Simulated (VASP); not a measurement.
Wanted: the native input for a VASP 6.6.1 run.

```yaml
Task: single point
Functional: HSE06
Potentials_or_basis: VASP PAW PBE potentials, release 64 (Sn_d, S)
Cutoff: 400 eV
k_mesh: 6 × 6 × 4
Occupations: gaussian, width 0.01 eV
Spin: no spin polarisation
Dipole_correction: no
Grid_for_exact_exchange_PRECFOCK: Normal
Further_INCAR_settings: ALGO = Normal; EDIFF = 1e-06; NBANDS = 20
Share_of_exact_exchange: 0.25
Screening_parameter: 0.2079 1/Å
```

The system is SnS2.

```xyz
3
Lattice="3.6608 0.0000 0.0000 -1.8304 3.1703 0.0000 0.0000 0.0000 5.9022" Properties=species:S:1:pos:R:3 pbc="T T T"
Sn    0.0000    0.0000    0.0000
S     0.0000    2.1135    1.4628
S     1.8304    1.0568    4.4394
```

This cell differs from its parent crystal: uniaxial z strain -1.0%.

These files were run (other wordings do the same):

POSCAR

```
SnS2
1.0
    3.6607548065      0.0000000000      0.0000000000
   -1.8303774033      3.1703066595      0.0000000000
    0.0000000000      0.0000000000      5.9021630483
Sn S
1 2
Direct
    0.0000000000      0.0000000000      0.0000000000
    0.3333333333      0.6666666667      0.2478387914
    0.6666666667      0.3333333333      0.7521612086
```

INCAR.step1

```
PREC = Accurate
ENCUT = 400
EDIFF = 1E-5
ISMEAR = 0
SIGMA = 0.01
LREAL = False
LASPH = True
NELM = 120
ALGO = Normal
ISIF = 2
LWAVE = True
NBANDS = 20
GGA = PE
GGA_COMPAT = False
KPAR = 4
```

INCAR.step2

```
PREC = Accurate
ENCUT = 400
EDIFF = 1E-6
ISMEAR = 0
SIGMA = 0.01
LREAL = False
LASPH = True
NELM = 120
ALGO = Normal
ISIF = 2
LWAVE = False
LCHARG = True
GGA = PE
LHFCALC = True
HFSCREEN = 0.2079
PRECFOCK = Normal
LVHAR = True
NBANDS = 20
ISTART = 1
GGA_COMPAT = False
KPAR = 4
```

KPOINTS

```
regular mesh
0
Gamma
  6 6 4
```

Potentials or basis: VASP PAW PBE potentials, release 64 (Sn_d, S).

Run with:

```sh
$ cat potpaw_PBE.64/Sn_d/POTCAR potpaw_PBE.64/S/POTCAR > POTCAR
$ cp INCAR.step1 INCAR
$ mpirun -np 4 vasp_std > vasp.out
$ cp INCAR.step2 INCAR
$ mpirun -np 4 vasp_std > vasp.out
```

Results of the run:

| Item | Value |
| --- | --- |
| Pressure | -0.1 GPa |
| Largest force | 0.273 eV/Å |
| Band gap on the k mesh | 2.34 eV (least direct gap 2.77 eV) |

Caveat: the cell differs from its parent crystal (uniaxial z strain -1.0%); the PAW data sets were made with another functional, which shifts forces and pressure a little; spin-orbit coupling is left out, which moves the levels of the heavy elements; this functional lacks dispersion, which binds layers or chains, so the pressure and a relaxed spacing across them are unreliable.

Run time: 24 min on 4 MPI ranks on Oxide Virtual Turin-like Processor, on a shared host, peak memory 0.25 GiB a rank.
